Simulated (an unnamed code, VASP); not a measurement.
**NaCl in VASP and in the unnamed code**

INCAR

```
SYSTEM = NaCl
ALGO     = Normal         ! electronic algorithm
EDIFF    = 1E-7           ! SCF threshold, eV
ENCUT    = 520            ! plane-wave cutoff, eV
GGA      = PS             ! functional
ISIF     = 2              ! what is computed and relaxed
ISMEAR   = 0              ! smearing method
LASPH    = .TRUE.         ! aspherical terms in the spheres
LCHARG   = .FALSE.        ! write CHGCAR
LREAL    = .FALSE.        ! projectors in reciprocal space
LWAVE    = .FALSE.        ! write WAVECAR
NBANDS   = 14             ! bands
NELM     = 100            ! most SCF steps
PREC     = Accurate       ! precision mode
SIGMA    = 0.05           ! smearing width, eV
```

Contents of KPOINTS:

```
k-points
0
G
  8 8 8
  0 0 0
```

The input POSCAR:

```
NaCl
1.0
    0.0000000000      3.0582900000      2.7184800000
    3.0582900000      0.0000000000      2.7184800000
    3.0582900000      3.0582900000      0.0000000000
Na Cl
1 1
Direct
    0.0000000000      0.0000000000      0.0000000000
    0.5000000000      0.5000000000      0.5000000000
```

Input for the unnamed code:

```yaml
crystal:
  lattice:
    - [0.0, 3.05829, 2.71848]
    - [3.05829, 0.0, 2.71848]
    - [3.05829, 3.05829, 0.0]
  atoms:
    - { symbol: Na, position: [0.0, 0.0, 0.0] }
    - { symbol: Cl, position: [0.5, 0.5, 0.5] }
basis:
  ecutwfc: 420
kpoints:
  mp_grid: { grid: [8, 8, 8] }
hamiltonian:
  xc: pbesol
scf:
  occupations: { method: gaussian, width: 0.05 }
output:
  forces: true
  stress: true
  eigenvalues: true
```

Change from the starting cell: strain +0.080 along x and y, -0.040 along z, atoms carried along.

Alike in both runs: task single point; functional PBEsol; k mesh 8 × 8 × 8; occupations gaussian, width 0.05 eV; no spin polarisation.

|  | VASP | unnamed code |
| --- | --- | --- |
| version | VASP 6.6.1 | unnamed code |
| potentials or method | VASP PAW PBE potentials, release 64 (Na_pv, Cl) | scalar-relativistic, plane waves, PAW |
| plane-wave cutoff (eV) | 520 | 420 |
| valence electrons in the cell | 14 | 16 |

|  | VASP | unnamed code | unnamed code less VASP |
| --- | --- | --- | --- |
| gap on the k mesh at the Fermi level (eV) | 4.50 | 4.51 | +0.002 |
| least direct gap on the mesh (eV) | 4.50 | 4.51 | +0.002 |
| pressure (GPa) | -2.0 | -2.0 | 0.00 |
| traceless stress, the component that is largest in VASP (GPa) | 1.91 | 1.86 | -0.045 |

VASP's potentials were made for PBE, not for PBEsol. The functional is the same, so the differences come from potentials, cutoffs and numerics. VASP's potentials hold 14 valence electrons a cell and the unnamed code's 16, so a difference there can come from the potentials and not from the codes.

Cost of the runs:

|  | VASP | unnamed code |
| --- | --- | --- |
| wall time | not given | 2.2 s |
| run on | 1 core | 1 thread |
| processor | AMD EPYC 9R45 (Zen 5) | not recorded |
| launch command | `mpirun -np 1 vasp_std > vasp.out` | `dft run input.yaml --threads 1 --pin off --max-ram 1228MiB --backend cpu --events-out ev --progress --plain --runs-dir out` |

Each time is that of a single run on a shared host, so it is rough. A time includes anything else that the run computed. The unnamed code was a development build.
